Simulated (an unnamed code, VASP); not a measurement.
Given: the input of a run of the unnamed code on AgI.

Contents of input.yaml:

```yaml
crystal:
  lattice:
    - [4.5279653685, 0.0, 0.0]
    - [-2.2639826842, 3.9213330366, 0.0]
    - [0.0, 0.0, 7.4183659196]
  atoms:
    - { symbol: I, position: [0.3333333333, 0.6666666667, 0.5] }
    - { symbol: I, position: [0.6666666667, 0.3333333333, 0.0] }
    - { symbol: Ag, position: [0.3333333333, 0.6666666667, 0.13] }
    - { symbol: Ag, position: [0.6666666667, 0.3333333333, 0.63] }
hamiltonian:
  xc: pbe
  pseudopotentials: { kind: paw }
kpoints:
  mp_grid: { grid: [7, 7, 4] }
scf:
  occupations: { method: fermi_dirac, width: 0.05 }
output:
  forces: true
  stress: true
  eigenvalues: true
```

Potentials or basis: unnamed-code PAW.

Run with:

```console
$ dft run input.yaml --threads 2 --pin off --max-ram 5632MiB --backend cpu --events-out ev --progress --plain --runs-dir out
```

Question: Translate it to VASP 6.6.1. Potentials there: VASP PAW PBE potentials, release 64 (I, Ag).

Answer: As run (the cutoff follows the program's own potentials):

INCAR

```
ALGO = Normal ; EDIFF = 1E-6
ENCUT = 500 ; GGA = PE
GGA_COMPAT = False ; ISIF = 2
ISMEAR = -1 ; LASPH = True
LCHARG = False ; LREAL = False
LWAVE = False ; NBANDS = 26
NELM = 120 ; PREC = Accurate
SIGMA = 0.05
```

Contents of KPOINTS:

```
k-points
0
Gamma
  7 7 4
```

POSCAR

```
AgI
1.0
    4.5279653685      0.0000000000      0.0000000000
   -2.2639826842      3.9213330366      0.0000000000
    0.0000000000      0.0000000000      7.4183659196
I Ag
2 2
Direct
    0.3333333333      0.6666666667      0.5000000000
    0.6666666667      0.3333333333      0.0000000000
    0.3333333333      0.6666666667      0.1300000000
    0.6666666667      0.3333333333      0.6300000000
```

Potentials or basis: VASP PAW PBE potentials, release 64 (I, Ag).

Command:

```bash
$ cat potpaw_PBE.64/I/POTCAR potpaw_PBE.64/Ag/POTCAR > POTCAR
$ mpirun -np 1 vasp_std > vasp.out
```

Both were run:

|  | VASP | unnamed code | unnamed code less VASP |
| --- | --- | --- | --- |
| gap on the k mesh at the Fermi level (eV) | 1.38 | 1.38 | -0.003 |
| least direct gap on the mesh (eV) | 1.38 | 1.38 | -0.003 |
| pressure (GPa) | 3.3 | 3.4 | +0.07 |
| traceless stress, the component that is largest in VASP (GPa) | 0.55 | 0.55 | +0.005 |
| rms of the force components (eV/Å) | 0.055 | 0.056 | +0.0006 |

Atom by atom the forces differ by 0.001 eV/Å (rms over components). VASP's potentials hold 36 valence electrons a cell and the unnamed code's 72, so a difference there can come from the potentials and not from the codes.

Neither program's run includes spin-orbit coupling. Noted on the unnamed code's run: odd divisions of the mesh miss points on the zone boundary, where band edges often lie, so the gap on the mesh can be too wide.

Run times:

- unnamed code: 7.7 s of wall time on 2 threads of an Intel Xeon at 2.7 GHz, started by `dft run input.yaml --threads 2 --pin off --max-ram 5632MiB --backend cpu --events-out ev --progress --plain --runs-dir out`.

Each run was timed once on a shared host, so it is rough. A time includes anything else that the run computed. The unnamed code was a development build.
